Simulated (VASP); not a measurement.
CdF2:

```
CELL_PARAMETERS angstrom
0.00000 2.69400 2.69400
2.69400 0.00000 2.69400
2.69400 2.69400 0.00000
ATOMIC_POSITIONS crystal
Cd 0.00000 0.00000 0.00000
F 0.75000 0.75000 0.75000
F 0.25000 0.25000 0.25000
```

Base run:

```yaml
Program: VASP 6.6.1
Functional: r2SCAN-based global hybrid with 50 % exact exchange
Potentials_or_basis: VASP PAW PBE potentials, release 64 (Cd, F)
Cutoff: 520 eV
k_mesh: 5 × 5 × 5
Occupations: fermi-dirac, width 0.05 eV
Spin: no spin polarisation
```

Its results: band gap on the k mesh 9.20 eV (least direct gap 9.76 eV); pressure -2.3 GPa.

Q: The run is repeated on the same cell with these changes: functional from r2SCAN-based global hybrid with 50 % exact exchange to PBE; k mesh from 5 × 5 × 5 to 7 × 7 × 7. What comes out?

A: Band gap on the k mesh 3.13 eV (least direct gap 3.57 eV); pressure 6.2 GPa.

Several settings changed at once.

Caveats: an odd mesh through Γ misses points on the zone boundary, where band edges can lie; the PAW data sets were made with another functional, which shifts forces and pressure a little (at least some runs); the cell stands under pressure (at least some runs).

Timing: of two timed runs behind this (inputs of 3 atoms), the shorter took 17 s of wall time and the longer 47 min, on one MPI rank of Intel Xeon Platinum 8259CL (Skylake/Cascade Lake) or virtual AMD Turin. Among them: PBE single point, 17 s. Launch command: `mpirun -np 1 vasp_std > vasp.out`. The hosts were shared, so the times are rough.
